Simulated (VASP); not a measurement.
# Rb2ZrH4 (F-43m) in VASP: notebook

Runs on Rb2ZrH4. Level: PBE. Tasks: relaxation of cell and atoms.

Everything below comes from runs of VASP 6.6.1. Logs are shortened: lines on timing, memory, paths and dates and some standing lists are left out, and cuts for length are marked.

## (1) The cell of the first run

The structure is cubic, space group F-43m (No. 216). Conventional cell: a = 8.428 Å, b = 8.428 Å, c = 8.428 Å, α = 90.00°, β = 90.00°, γ = 90.00°. Rb (site symmetry -43m) has 4 Rb at 3.65 Å and 4 Zr at 3.65 Å and 12 H at 3.65 Å within 4.8 Å. Rb (site symmetry -43m) has 4 H at 2.44 Å within 3.2 Å. Zr (site symmetry -43m) has 12 H at 3.44 Å and 10 Rb at 3.65 to 4.21 Å within 4.5 Å. H (site symmetry 3m) has 3 H at 1.98 Å and 1 Rb at 2.44 Å within 2.6 Å.

The cell was generated, and may not be a known phase.

## (2) Relaxation of cell and atoms, PBE

INCAR reads:

```
SYSTEM = Rb2ZrH4
PREC     = Accurate       ! precision mode
ENCUT    = 500            ! plane-wave cutoff, eV
EDIFF    = 1E-7           ! SCF threshold, eV
ISMEAR   = 0              ! smearing method
SIGMA    = 0.15           ! smearing width, eV
LREAL    = .FALSE.        ! projectors in reciprocal space
LASPH    = .TRUE.         ! aspherical terms in the spheres
NELM     = 120            ! most SCF steps
ALGO     = Normal         ! electronic algorithm
ISIF     = 3              ! what is computed and relaxed
LWAVE    = .FALSE.        ! write WAVECAR
LCHARG   = .FALSE.        ! write CHGCAR
GGA      = PE             ! functional
IBRION   = 2              ! ionic algorithm
NSW      = 36             ! ionic steps
EDIFFG   = -0.08          ! ionic threshold
GGA_COMPAT= .FALSE.      
NELMIN   = 4
```

KPOINTS reads:

```
regular mesh
0
G
  3 3 3
  0 0 0
```

POSCAR reads:

```
Rb2ZrH4
1.0
    0.0000000000      4.2138243100      4.2138243100
    4.2138243100      0.0000000000      4.2138243100
    4.2138243100      4.2138243100      0.0000000000
Rb Zr H
2 1 4
Direct
    0.5000000000      0.5000000000      0.5000000000
    0.7500000000      0.7500000000      0.7500000000
    0.2500000000      0.2500000000      0.2500000000
    0.9168838400      0.9168838400      0.9168838400
    0.9168838400      0.9168838400      0.2493484700
    0.9168838400      0.2493484700      0.9168838400
    0.2493484700      0.9168838400      0.9168838400
```

Potentials or basis: VASP PAW PBE potentials, release 64 (Rb_sv, Zr_sv, H).

Started as:

```bash
$ cat potpaw_PBE.64/Rb_sv/POTCAR potpaw_PBE.64/Zr_sv/POTCAR potpaw_PBE.64/H/POTCAR > POTCAR
$ mpirun -np 1 vasp_std > vasp.out
```

OUTCAR:

```text
SYSTEM = Rb2ZrH4
   PREC = Accurate
   ENCUT = 500
   EDIFF = 1E-7
   ISMEAR = 0
   LREAL = .FALSE.
   LASPH = .TRUE.
   NELM = 120
   ISIF = 3
   GGA = PE
   IBRION = 2
   NSW = 36
   EDIFFG = -0.08
   NELMIN = 4

 ion  position               nearest neighbor table
   1  0.500  0.500  0.500-   3 3.65   3 3.65   3 3.65   2 3.65   3 3.65   2 3.65   2 3.65   2 3.65

   2  0.750  0.750  0.750-   4 2.44   5 2.44   6 2.44   7 2.44   1 3.65   1 3.65   1 3.65   1 3.65
                             3 4.21   3 4.21   3 4.21   3 4.21   3 4.21   3 4.21
   3  0.250  0.250  0.250-   1 3.65   1 3.65   1 3.65   1 3.65   2 4.21   2 4.21   2 4.21   2 4.21
                             2 4.21   2 4.21
   4  0.917  0.917  0.917-   2 2.44
   5  0.917  0.917  0.249-   2 2.44
   6  0.917  0.249  0.917-   2 2.44
   7  0.249  0.917  0.917-   2 2.44

  LATTYP: Found a face centered cubic cell.
 ALAT       =     8.4276486200

  Lattice vectors:

 A1 = (   0.0000000000,   4.2138243100,   4.2138243100)
 A2 = (   4.2138243100,   0.0000000000,   4.2138243100)
 A3 = (   4.2138243100,   4.2138243100,   0.0000000000)

Analysis of symmetry for initial positions (statically):
=====================================================================
 Subroutine PRICEL returns:
 Original cell was already a primitive cell.

 Routine SETGRP: Setting up the symmetry group for a
 face centered cubic supercell.

 Subroutine GETGRP returns: Found 24 space group operations
 (whereof 24 operations were pure point group operations)
 out of a pool of 48 trial point group operations.

The static configuration has the point symmetry T_d .

Analysis of symmetry for dynamics (positions and initial velocities):
=====================================================================
 Subroutine PRICEL returns:
 Original cell was already a primitive cell.

 Routine SETGRP: Setting up the symmetry group for a
 face centered cubic supercell.

 Subroutine GETGRP returns: Found 24 space group operations
 (whereof 24 operations were pure point group operations)
 out of a pool of 48 trial point group operations.

The dynamic configuration has the point symmetry T_d .

 Subroutine INISYM returns: Found 24 space group operations
 (whereof 24 operations are pure point group operations),
 and found     1 'primitive' translations

----------------------------------------------------------------------------------------

                                     Primitive cell
[... 69 lines left out ...]
   NGXF,Y,Z  is equivalent  to a cutoff of  26.78, 26.78, 26.78 a.u.
 SYSTEM =  Rb2ZrH4
   PREC   = accura    normal or accurate (medium, high low for compatibility)
   ISTART =      0    job   : 0-new  1-cont  2-samecut
   ICHARG =      2    charge: 1-file 2-atom 10-const
   ISPIN  =      1    spin polarized calculation?
   LNONCOLLINEAR =      F non collinear calculations
   LSORBIT =      F    spin-orbit coupling
   LASPH  =      T    aspherical Exc in radial PAW
   ENCUT  =  500.0 eV  36.75 Ry    6.06 a.u.  10.87 10.87 10.87*2*pi/ulx,y,z
   NELM   =    120;   NELMIN=  4; NELMDL= -5     # of ELM steps
   EDIFF  = 0.1E-06   stopping-criterion for ELM
   LREAL  =      F    real-space projection
   EDIFFG = -.8E-01   stopping-criterion for IOM
   NSW    =     36    number of steps for IOM
   IBRION =      2    ionic relax: 0-MD 1-quasi-New 2-CG
   NFREE  =      1    steps in history (QN), initial steepest desc. (CG)
   ISIF   =      3    stress and relaxation
   ISYM   =      2    0-nonsym 1-usesym 2-fastsym
   POTIM  = 0.5000    time-step for ionic-motion
   TEBEG  =    0.0;   TEEND  =   0.0 temperature during run
   PSTRESS=    0.0 pullay stress
   NELECT =      34.0000    total number of electrons
   NUPDOWN=      -1.0000    fix difference up-down
   EMIN   =  10.00;   EMAX   =-10.00  energy-range for DOS
   EFERMI =   0.00;   METHOD = LEGACY
   ISMEAR =     0;   SIGMA  =   0.15  broadening in eV -4-tet -1-fermi 0-gaus
   EFERMI_NEDOS =   21; number of points for ismear=-14 and -15
   IALGO  =     38    algorithm
   IMIX   =      4    mixing-type and parameters
     AMIX     =   0.40;   BMIX     =  1.00
     AMIX_MAG =   1.60;   BMIX_MAG =  1.00
  volume/ion in A,a.u.               =      21.38       144.26
  Fermi-wavevector in a.u.,A,eV,Ry     =   0.998960  1.887760 13.577537  0.997921
  Thomas-Fermi vector in A             =   2.131218
   LORBIT       =      0    0 simple, 1 ext, 2 COOP (PROOUT), +10 PAW based schemes
   GGA     = PE    functional components
   LHFCALC =     F    Hartree Fock is set to
   AEXX    =    0.0000 exact exchange contribution
   IVDW    =     0    specifies the selected vdW correction
   LEPSILON=     F    determine dielectric tensor
   LRPA    =     F    only Hartree local field effects (RPA)
 conjugate gradient relaxation of ions
 non-spin polarized calculation
 Gauss-broadening in eV      SIGMA  =   0.15
  energy-cutoff  :      500.00
  volume of cell :      149.64
 maximum number of plane-waves:      3839
 NGX is ok and might be reduce to    48

--------------------------------------- Ionic step        1  -------------------------------------------

 number of electron      34.0000001 magnetization

 Free energy of the ion-electron system (eV)
  ---------------------------------------------------
  ext. energy  EPLUGINS =         0.00000000
  ---------------------------------------------------
  free energy    TOTEN  =       -14.26156221 eV

  energy without entropy =      -14.14993127  energy(sigma->0) =      -14.20574674

------------------------ aborting loop because EDIFF is reached ----------------------------------------

  FORCE on cell =-STRESS in cart. coord.  units (eV):
  Direction    XX          YY          ZZ          XY          YZ          ZX
  --------------------------------------------------------------------------------------
  -------------------------------------------------------------------------------------
  Total       -1.3917112     -1.3917112     -1.3917112      0.0000000      0.0000000      0.0000000
  in kB      -14.9004862    -14.9004862    -14.9004862      0.0000000      0.0000000      0.0000000
  external PRESSURE =     -14.9004862 kB  Pullay stress =       0.0000000 kB
[... 315 lines left out ...]
--------------------------------------- Ionic step        9  -------------------------------------------

 number of electron      34.0000000 magnetization

 Free energy of the ion-electron system (eV)
  ---------------------------------------------------
  ext. energy  EPLUGINS =         0.00000000
  ---------------------------------------------------
  free energy    TOTEN  =       -14.57826476 eV

  energy without entropy =      -14.49088079  energy(sigma->0) =      -14.53457278

 E-fermi :   2.5895     XC(G=0):  -8.6254

 val. band max:        2.5023125838   @ k =  -0.3333   0.3333   0.0000
 cond. band min:       2.6865074727   @ k =   0.3333   0.0000   0.0000
 fundamental gap:      0.1841948889
 Fermi energy:         2.5894836783

 k-point     1 :       0.0000    0.0000    0.0000
  band No.  band energies     occupation
      1     -47.7018      2.00000
      2     -25.6931      2.00000
      3     -25.6931      2.00000
      4     -25.6931      2.00000
      5     -25.6931      2.00000
      6     -24.5783      2.00000
[... 119 lines left out ...]
  FREE ENERGIE OF THE ION-ELECTRON SYSTEM (eV)
  ---------------------------------------------------
  free  energy   TOTEN  =       -14.5782647625 eV

  energy  without entropy=      -14.4908807917  energy(sigma->0) =      -14.53457278

 reached required accuracy - stopping structural energy minimisation
```

OSZICAR:

```text
N       E                     dE             d eps       ncg     rms          rms(c)
DAV:   1     0.240860151343E+03    0.24086E+03   -0.15589E+04   168   0.137E+03
DAV:   2     0.246021025932E+01   -0.23840E+03   -0.23557E+03   217   0.315E+02
DAV:   3    -0.186912456654E+02   -0.21151E+02   -0.21035E+02   272   0.842E+01
[... 119 lines left out ...]
DAV:   8    -0.145782541466E+02   -0.24076E-04   -0.97201E-05   246   0.582E-02    0.173E-02
DAV:   9    -0.145782653652E+02   -0.11219E-04   -0.20287E-05   257   0.234E-02    0.343E-03
DAV:  10    -0.145782649259E+02    0.43937E-06   -0.20406E-06   251   0.701E-03    0.126E-03
DAV:  11    -0.145782647874E+02    0.13843E-06   -0.12144E-07   132   0.211E-03    0.332E-04
DAV:  12    -0.145782647625E+02    0.24949E-07   -0.20127E-08    99   0.799E-04
   9 F= -.14578265E+02 E0= -.14534573E+02  d E =-.153411E-01
```

CONTCAR:

```text
Rb2ZrH4
   1.00000000000000
     0.0000000000000000    4.0090987030476137    4.0090987030476137
     4.0090987030476137   -0.0000000000000000    4.0090987030476137
     4.0090987030476137    4.0090987030476137   -0.0000000000000000
  Rb              Zr              H
     2     1     4
Direct
     0.5000000000000000    0.5000000000000000    0.5000000000000000
     0.7500000000000000    0.7500000000000000    0.7500000000000000
     0.2500000000000000    0.2500000000000000    0.2500000000000000
     0.9308494044239146    0.9308494044239146    0.9308494044239146
     0.9308494044239146    0.9308494044239146    0.2074517767282480
     0.9308494044239146    0.2074517767282481    0.9308494044239146
     0.2074517767282481    0.9308494044239146    0.9308494044239146

  0.00000000E+00  0.00000000E+00  0.00000000E+00
  0.00000000E+00  0.00000000E+00  0.00000000E+00
  0.00000000E+00  0.00000000E+00  0.00000000E+00
  0.00000000E+00  0.00000000E+00  0.00000000E+00
  0.00000000E+00  0.00000000E+00  0.00000000E+00
  0.00000000E+00  0.00000000E+00  0.00000000E+00
  0.00000000E+00  0.00000000E+00  0.00000000E+00
```

It took 4 min on 1 thread of Intel Xeon 8481C, shared host; peak memory 0.34 GiB.

Results:

```
Free energy                           : -14.5783 eV
Relaxed volume                        : 18.41 Å³/atom
Relaxed cell                          : a = 5.670 Å, b = 5.670 Å, c = 5.670 Å, α = 60.00°, β = 60.00°, γ = 60.00°
Space group after relaxing (to 0.1 Å) : F-43m (No. 216)
Energy gained by relaxing             : 45.2 meV/atom
Ionic steps                           : 9
Pressure after relaxing               : 0.2 GPa
Largest force after relaxing          : 0.023 eV/Å
Band gap on the k mesh                : zero (bands 17 and 18 overlap by 0.54 eV)
```

Forces in eV/Å, atoms in the order of the input:
```
Rb   0.000  0.000  0.000
Rb   0.000  0.000  0.000
Zr   0.000  0.000  0.000
H    0.013  0.013  0.013
H   -0.013 -0.013  0.013
H   -0.013  0.013 -0.013
H    0.013 -0.013 -0.013
```

The path:
```tsv
step	energy change (eV)	largest force (eV/Å)	pressure (GPa)	volume (Å³)
1	0.0000	0.3812	-1.49	149.64
2	-0.0643	0.3817	-1.23	145.38
3	-0.2041	0.3809	-0.13	133.07
4	-0.0885	0.0886	4.17	110.58
5	-0.2312	0.3638	0.79	126.26
6	-0.2329	0.3458	1.16	123.92
7	-0.2915	0.1333	0.97	124.33
8	-0.3014	0.0009	0.94	124.55
9	-0.3167	0.0233	0.23	128.88
```

Final structure:
```cif
data_structure
_symmetry_space_group_name_H-M 'P 1'
_symmetry_Int_Tables_number 1
_cell_length_a 5.6697
_cell_length_b 5.6697
_cell_length_c 5.6697
_cell_angle_alpha 60.000
_cell_angle_beta 60.000
_cell_angle_gamma 60.000
_cell_volume 128.88
loop_
_atom_site_label
_atom_site_type_symbol
_atom_site_fract_x
_atom_site_fract_y
_atom_site_fract_z
_atom_site_occupancy
Rb1 Rb 0.50000 0.50000 0.50000 1
Rb2 Rb 0.75000 0.75000 0.75000 1
Zr1 Zr 0.25000 0.25000 0.25000 1
H1 H 0.93085 0.93085 0.93085 1
H2 H 0.93085 0.93085 0.20745 1
H3 H 0.93085 0.20745 0.93085 1
H4 H 0.20745 0.93085 0.93085 1
```

Levels at points of the mesh, in eV from the Fermi level:
```
           k point  band 13  band 14  band 15  band 16  band 17  band 18  band 19  band 20  band 21
(0.00, 0.00, 0.00)    -7.28    -1.14    -1.14    -1.14    -0.66    -0.44    -0.44     1.40     1.40
```

Caveat: the k points lie up to 0.45 Å⁻¹ apart in the final cell, too coarse for converged energies and pressures of a metal.

## (3) Relaxation of cell and atoms, PBE

This run uses another cell than the first one, of 19.22 Å³/atom.

INCAR reads:

```
SYSTEM = Rb2ZrH4
PREC = Accurate
ENCUT = 500
EDIFF = 1E-7
ISMEAR = 0
SIGMA = 0.15
LREAL = .False.
LASPH = .True.
NELM = 120
ALGO = Normal
ISIF = 3
LWAVE = .False.
LCHARG = .False.
GGA = PE
IBRION = 2
NSW = 36
EDIFFG = -0.08
GGA_COMPAT = .False.
NELMIN = 4
```

KPOINTS reads:

```
regular mesh
0
Gamma
  3 3 3
  0 0 0
```

POSCAR reads:

```
Rb2ZrH4
1.0
    0.0000000000      4.0667458300      4.0667458300
    4.0667458300      0.0000000000      4.0667458300
    4.0667458300      4.0667458300      0.0000000000
Rb Zr H
2 1 4
Direct
    0.5000000000      0.5000000000      0.5000000000
    0.2500000000      0.2500000000      0.2500000000
    0.7500000000      0.7500000000      0.7500000000
    0.8671582400      0.8671582400      0.8671582400
    0.8671582400      0.8671582400      0.3985252900
    0.8671582400      0.3985252900      0.8671582400
    0.3985252900      0.8671582400      0.8671582400
```

Potentials or basis: VASP PAW PBE potentials, release 64 (Rb_sv, Zr_sv, H).

Started as:

```bash
$ cat potpaw_PBE.64/Rb_sv/POTCAR potpaw_PBE.64/Zr_sv/POTCAR potpaw_PBE.64/H/POTCAR > POTCAR
$ mpirun -np 1 vasp_std > vasp.out
```

Run time: 2.9 min. Hardware: 1 thread of AMD EPYC (Zen 3), shared host; peak memory 0.23 GiB.

Results (log left out):

```yaml
Free_energy: -21.8039 eV
Relaxed_volume: 26.99 Å³/atom
Relaxed_cell: a = 6.441 Å, b = 6.441 Å, c = 6.441 Å, α = 60.00°, β = 60.00°, γ = 60.00°
Space_group_after_relaxing_to_0.1_Å: F-43m (No. 216)
Energy_gained_by_relaxing: 287.9 meV/atom
Ionic_steps: 9
Pressure_after_relaxing: 0.0 GPa
Band_gap_on_the_k_mesh: zero (filled and empty bands touch)
```

The path:
```
step  energy change (eV)  largest force (eV/Å)  pressure (GPa)  volume (Å³)
   1              0.0000                3.4979           12.22       134.52
   2             -1.9274                0.2864            0.24       165.13
   3             -1.9308                0.1828            0.57       163.65
   4             -1.9436                0.1808            0.48       165.71
   5             -1.9748                0.1734            0.22       172.01
   6             -2.0073                0.1529           -0.20       185.08
   7             -2.0097                0.1461           -0.32       189.39
   8             -2.0077                0.1778            0.43       188.36
   9             -2.0150                0.0008            0.02       188.91
```

Final structure:
```cif
data_structure
_symmetry_space_group_name_H-M 'P 1'
_symmetry_Int_Tables_number 1
_cell_length_a 6.4406
_cell_length_b 6.4406
_cell_length_c 6.4406
_cell_angle_alpha 60.000
_cell_angle_beta 60.000
_cell_angle_gamma 60.000
_cell_volume 188.91
loop_
_atom_site_label
_atom_site_type_symbol
_atom_site_fract_x
_atom_site_fract_y
_atom_site_fract_z
_atom_site_occupancy
Rb1 Rb 0.50000 0.50000 0.50000 1
Rb2 Rb 0.25000 0.25000 0.25000 1
Zr1 Zr 0.75000 0.75000 0.75000 1
H1 H 0.87117 0.87117 0.87117 1
H2 H 0.87117 0.87117 0.38650 1
H3 H 0.87117 0.38650 0.87117 1
H4 H 0.38650 0.87117 0.87117 1
```

Levels at points of the mesh, in eV from the Fermi level:
```csv
k point,band 14,band 15,band 16,band 17,band 18,band 19,band 20,band 21
"(0.00, 0.00, 0.00)",-3.14,-3.14,-3.14,0.10,0.10,1.12,1.12,1.12
```

Caveat: the k points lie up to 0.40 Å⁻¹ apart in the final cell; the volume moved by over 15 % at a fixed basis, so the end points are rough.

The gap in the log of VASP goes by the Fermi energy; the results here count the filled bands.